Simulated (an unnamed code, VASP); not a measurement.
Two plane-wave programs on Co

```
Co
1.0
     2.47200    0.00000    0.00000
    -1.23600    2.14081    0.00000
     0.00000    0.00000    4.02114
Co
2
Direct
  0.66667 0.33333 0.75000
  0.33333 0.66667 0.25000
```

Alike in both runs: task single point; functional PBE; k mesh 10 × 10 × 6; occupations fermi-dirac, width 0.05 eV; collinear spin; fixed moment 2 μB.

|  | VASP | unnamed code |
| --- | --- | --- |
| version | VASP 6.6.1 | unnamed code |
| potentials or method | VASP PAW PBE potentials, release 64 (Co_sv) | unnamed-code PAW |
| plane-wave cutoff (eV) | 690 | 420 |
| valence electrons in the cell | 34 | 34 |

```tsv
	VASP	unnamed code	unnamed code less VASP
pressure (GPa)	-4.3	-2.6	+1.66
traceless stress, the component that is largest in VASP (GPa)	-2.11	-2.13	-0.023
net moment per atom (μB)	1.00	1.00	0.000
size of the moment on the site where the two differ most (μB)	1.06	1.06	-0.002
```

Site moments also hang on the region over which each program counts them.

How long it took:

|  | VASP | unnamed code |
| --- | --- | --- |
| wall time | not given | 2.2 s |
| run on | 1 core | 2 threads |
| processor | Intel Xeon 6975P-C (Granite Rapids) | Arm Neoverse V1 |
| launch command | `mpirun -np 1 vasp_std > vasp.out` | `dft run input.yaml --threads 2 --pin off --max-ram 5632MiB --backend cpu --events-out ev --progress --plain --runs-dir out` |

Each run was timed once on a host shared with other jobs, which can slow it. A run may also have computed things that aren't shown. The unnamed code was a development build.
